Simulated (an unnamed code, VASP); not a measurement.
## Two plane-wave programs on ZnO

```xyz
4
Lattice="3.1873 0.0000 0.0000 -1.5937 2.7603 0.0000 0.0000 0.0000 5.1528" Properties=species:S:1:pos:R:3 pbc="T T T"
Zn    0.0000    1.8402   -0.1787
Zn    1.5937    0.9201    2.3977
O     0.0000    1.8402    2.1471
O     1.5937    0.9201    4.7235
```

Change from the starting cell: polar distortion scaled by 0.40.

Alike in both runs: task single point; functional LDA; k mesh 9 × 9 × 6; no spin polarisation.

|  | VASP | unnamed code |
| --- | --- | --- |
| version | VASP 6.6.1 | unnamed code |
| potentials or method | VASP PAW LDA potentials, release 64 (Zn, O), cutoff 520 eV | scalar-relativistic, plane waves, PAW |
| occupations | gaussian, width 0.01 eV | fixed |
| valence electrons in the cell | 36 | 36 |

|  | VASP | unnamed code | unnamed code less VASP |
| --- | --- | --- | --- |
| gap on the k mesh at the Fermi level (eV) | 0.91 | 0.89 | -0.024 |
| least direct gap on the mesh (eV) | 0.91 | 0.89 | -0.024 |
| pressure (GPa) | 7.3 | 5.9 | -1.37 |
| traceless stress, the component that is largest in VASP (GPa) | -13.40 | -12.22 | +1.182 |
| rms of the force components (eV/Å) | 0.368 | 0.349 | -0.0191 |

LDA's correlation is that of Perdew and Zunger in VASP and of Perdew and Wang (1992) in the unnamed code. Atom by atom the forces differ by 0.019 eV/Å (rms over components).

Run times:

- unnamed code: 2.2 s of wall time on 4 threads of an Intel Xeon 6975P-C (Granite Rapids), started by `dft run input.yaml --threads 4 --pin off --max-ram 10240MiB --backend cpu --events-out ev --progress --plain --runs-dir out`.

Each run was timed once on a shared host, so it is rough. A run may also have computed things that aren't shown. The unnamed code was a development build.
